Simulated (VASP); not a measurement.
Here is a VASP 6.6.1 calculation.

Contents of INCAR:

```
SYSTEM = WS2
PREC = Accurate
ENCUT = 400
EDIFF = 1E-6
ISMEAR = 0
SIGMA = 0.03
LREAL = .FALSE.
LASPH = .TRUE.
NELM = 120
ALGO = Normal
ISIF = 2
LWAVE = .FALSE.
LCHARG = .FALSE.
LDIPOL = .TRUE.
IDIPOL = 3
DIPOL = 0.5 0.5 0.285
GGA = PS
IVDW = 12
NBANDS = 20
GGA_COMPAT = .FALSE.
NELMDL = -8
```

KPOINTS

```
Automatic mesh
0
G
  12 12 1
  0 0 0
```

The input POSCAR:

```
WS2
1.0
    3.1238469720      0.0000000000      0.0000000000
   -1.5619234860      2.7053308353      0.0000000000
    0.0000000000      0.0000000000     30.0800000023
S W
2 1
Direct
    0.6666666667      0.3333333333      0.2326289469
    0.6666666667      0.3333333333      0.3371848828
    0.3333333333      0.6666666667      0.2849069149
```

Potentials or basis: VASP PAW PBE potentials, release 64 (S, W_sv).

Launch:

```sh
$ cat potpaw_PBE.64/S/POTCAR potpaw_PBE.64/W_sv/POTCAR > POTCAR
$ mpirun -np 1 vasp_std > vasp.out
```

Q: What does it give for the band gap on the k mesh?

A: 1.99 eV (least direct gap 2.04 eV).

Q: Predict the largest force.

A: 0.020 eV/Å.

Q: Estimate the dispersion energy per atom.

A: -0.252 eV.

Forces in eV/Å, atoms in the order of the input:
```
S    0.000  0.000 -0.020
S    0.000  0.000  0.020
W    0.000  0.000  0.000
```

Caveat: the PAW data sets were made with another functional, which shifts forces and pressure a little; spin-orbit coupling is left out, which moves the levels of the heavy elements.

Timing: the PBEsol+D3(BJ) single point behind this (3 atoms in its input) took 2.9 min of wall time on one MPI rank of Intel Xeon 8259CL. The host was shared with other jobs.
